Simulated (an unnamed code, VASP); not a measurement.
Two plane-wave programs on C

File INCAR:

```
SYSTEM = C
  PREC = Accurate
  ENCUT = 600
  EDIFF = 1E-6
  ISMEAR = 0
  SIGMA = 0.01
  LREAL = .FALSE.
  LASPH = .TRUE.
  NELM = 120
  ALGO = Normal
  ISIF = 2
  LWAVE = .FALSE.
  LCHARG = .FALSE.
  NBANDS = 16
  GGA_COMPAT = .FALSE.
```

Contents of KPOINTS:

```
Automatic mesh
0
G
  9 9 6
  0 0 0
```

Contents of POSCAR:

```
C
1.0
    2.4582055290      0.0000000000      0.0000000000
   -1.2291027645      2.1288684358      0.0000000000
    0.0000000000      0.0000000000      4.0945232323
C
4
Direct
    0.3333333333      0.6666666667     -0.0000515829
    0.6666666667      0.3333333333      0.4999484171
    0.3333333333      0.6666666667      0.3740515829
    0.6666666667      0.3333333333      0.8740515829
```

Input for the unnamed code:

```yaml
crystal:
  lattice:
    - [2.458205529, 0.0, 0.0]
    - [-1.2291027645, 2.1288684358, 0.0]
    - [0.0, 0.0, 4.0945232323]
  atoms:
    - { symbol: C, position: [0.3333333333, 0.6666666667, -5.15829e-05] }
    - { symbol: C, position: [0.6666666667, 0.3333333333, 0.4999484171] }
    - { symbol: C, position: [0.3333333333, 0.6666666667, 0.3740515829] }
    - { symbol: C, position: [0.6666666667, 0.3333333333, 0.8740515829] }
basis:
  ecutwfc: 420
kpoints:
  mp_grid: { grid: [9, 9, 6] }
  band_path:
    path:
      - [0.0, 0.0, 0.0]
      - [0.0, 0.0, 0.0]
      - [0.5, 0.0, 0.0]
      - [0.5, 0.0, 0.0]
      - [0.3333333333, 0.3333333333, 0.0]
      - [0.0, 0.0, 0.5]
      - [0.0046948267, -0.0023474134, 0.0]
      - [-0.0046948267, 0.0023474134, 0.0]
      - [0.0, 0.0, 0.0078199633]
      - [0.0, 0.0, -0.0078199633]
      - [0.0046948267, -0.0023474134, 0.0]
      - [-0.0046948267, 0.0023474134, 0.0]
      - [0.0, 0.0, 0.0078199633]
      - [0.0, 0.0, -0.0078199633]
    npoints: 1
hamiltonian:
  xc: lda
  pseudopotentials: { kind: paw, paw: { folder: soft_1 } }
scf:
  occupations: { method: fixed }
  n_extra_bands: 6
output:
  forces: true
  stress: true
  eigenvalues: true
```

Alike in both runs: task single point; functional LDA; k mesh 9 × 9 × 6; no spin polarisation.

|  | VASP | unnamed code |
| --- | --- | --- |
| version | VASP 6.6.1 | unnamed code |
| potentials or method | VASP PAW LDA potentials, release 64 (C) | scalar-relativistic, plane waves, PAW |
| plane-wave cutoff (eV) | 600 | 420 |
| occupations | gaussian, width 0.01 eV | fixed |
| valence electrons in the cell | 16 | 16 |

|  | VASP | unnamed code | unnamed code less VASP |
| --- | --- | --- | --- |
| gap on the k mesh at the Fermi level (eV) | 2.88 | 2.91 | +0.023 |
| least direct gap on the mesh (eV) | 5.01 | 5.01 | +0.004 |
| pressure (GPa) | 16.0 | 14.9 | -1.09 |
| traceless stress, the component that is largest in VASP (GPa) | 0.22 | 0.23 | +0.011 |

The unnamed code warns that its potentials were made for another functional, while VASP's fit it. LDA's correlation is that of Perdew and Zunger in VASP and of Perdew and Wang (1992) in the unnamed code.

Run times:

|  | unnamed code | VASP |
| --- | --- | --- |
| wall time | 0.48 s | not given |
| run on | 4 threads | 1 core |
| processor | Arm Neoverse V1 | Intel Xeon Platinum 8375C (Ice Lake) |
| launch command | `dft run input.yaml --threads 4 --pin off --max-ram 10240MiB --backend cpu --events-out ev --progress --plain --runs-dir out` | `mpirun -np 1 vasp_std > vasp.out` |

Each time is that of a single run on a shared host, so it is rough. A time includes anything else that the run computed. The unnamed code was a development build. These times show the scale of the cost.
